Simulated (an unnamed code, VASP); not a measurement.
CuO in VASP and in the unnamed code

File INCAR:

```
SYSTEM = CuO
PREC = Accurate
ENCUT = 820
EDIFF = 1E-6
ISMEAR = -1
SIGMA = 0.05
LREAL = .FALSE.
LASPH = .TRUE.
NELM = 120
ALGO = Normal
ISIF = 2
LWAVE = .FALSE.
LCHARG = .FALSE.
GGA = RP
NBANDS = 20
GGA_COMPAT = .FALSE.
```

The input KPOINTS:

```
Automatic mesh
0
G
  11 11 11
  0 0 0
```

File POSCAR:

```
CuO
1.0
    0.0000000000      2.1165600000      2.1165600000
    2.1165600000      0.0000000000      2.1165600000
    2.1165600000      2.1165600000      0.0000000000
Cu O
1 1
Direct
    0.0294977200      0.0281008700      0.9080259900
    0.4705022800      0.4718991300      0.5919740100
```

Contents of input.yaml:

```yaml
crystal:
  lattice:
    - [0.0, 2.11656, 2.11656]
    - [2.11656, 0.0, 2.11656]
    - [2.11656, 2.11656, 0.0]
  atoms:
    - { symbol: Cu, position: [0.02949772, 0.02810087, 0.90802599] }
    - { symbol: O, position: [0.47050228, 0.47189913, 0.59197401] }
hamiltonian:
  xc: rpbe
  pseudopotentials: { kind: paw }
kpoints:
  mp_grid: { grid: [11, 11, 11] }
scf:
  occupations: { method: fermi_dirac, width: 0.05 }
output:
  forces: true
  stress: true
  eigenvalues: true
  write_density: true
  write_potential: true
  elf: true
  volumetric_format: npy
```

Alike in both runs: task single point; functional RPBE; k mesh 11 × 11 × 11; occupations fermi-dirac, width 0.05 eV; no spin polarisation.

|  | VASP | unnamed code |
| --- | --- | --- |
| version | VASP 6.6.1 | unnamed code |
| potentials or method | VASP PAW PBE potentials, release 64 (Cu_sv_GW, O) | unnamed-code PAW |
| plane-wave cutoff (eV) | 820 | 420 |
| valence electrons in the cell | 25 | 25 |

The unnamed code gave:

```
gap on the k mesh at the Fermi level (eV)                     : none
pressure (GPa)                                                : 24.4
traceless stress, the component that is largest in VASP (GPa) : -4.74
rms of the force components (eV/Å)                            : 0.598
```

Estimate VASP's values.

gap on the k mesh at the Fermi level (eV): none; pressure (GPa): 23.4; traceless stress, the component that is largest in VASP (GPa): -4.75; rms of the force components (eV/Å): 0.601.

VASP's potentials were made for PBE, not for RPBE. Atom by atom the forces differ by 0.003 eV/Å (rms over components). A gap of «none» marks a metal or a gap that the smearing closes.

Run times:

- unnamed code: 14 s of wall time on 2 threads of an Arm Neoverse V1, started by `dft run input.yaml --threads 2 --pin off --max-ram 5632MiB --backend cpu --events-out ev --progress --plain --runs-dir out`.

Each time is that of a single run on a shared host, so it is rough. A run may also have computed things that aren't shown. The unnamed code was a development build.
